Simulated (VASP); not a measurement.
TaTeSe, 3 atoms in the cell. The cell holds a slab with vacuum, 3 atoms: a = 3.644 Å, b = 3.644 Å, c = 32.000 Å, α = 90.00°, β = 90.00°, γ = 120.00°. 

| Property | Result |
| --- | --- |
| Program | VASP 6.6.1 |
| Task | single point |
| Functional | PBE |
| Dispersion | D3(BJ) |
| Potentials or basis | VASP PAW PBE potentials, release 64 (Ta_pv, Se, Te) |
| Cutoff | 400 eV |
| k mesh | 15 × 15 × 1 |
| Occupations | gaussian, width 0.1 eV |
| Spin | no spin polarisation |
| Dipole correction | yes |
| Further INCAR settings | ALGO = Normal; EDIFF = 1e-06; NBANDS = 18; NELMDL = -8 |

Potentials or basis: VASP PAW PBE potentials, release 64 (Ta_pv, Se, Te).

Command:

```console
$ cat potpaw_PBE.64/Ta_pv/POTCAR potpaw_PBE.64/Se/POTCAR potpaw_PBE.64/Te/POTCAR > POTCAR
$ mpirun -np 1 vasp_std > vasp.out
```

Hardware: 1 thread of Intel Xeon 8481C, on a shared host.

Problem. Estimate the wall time of this run.

Solution. Wall time 3.8 min on 1 thread of Intel Xeon 8481C, with other jobs on the host, peak memory 0.42 GiB. Counts: scf iterations 27, k points 27.
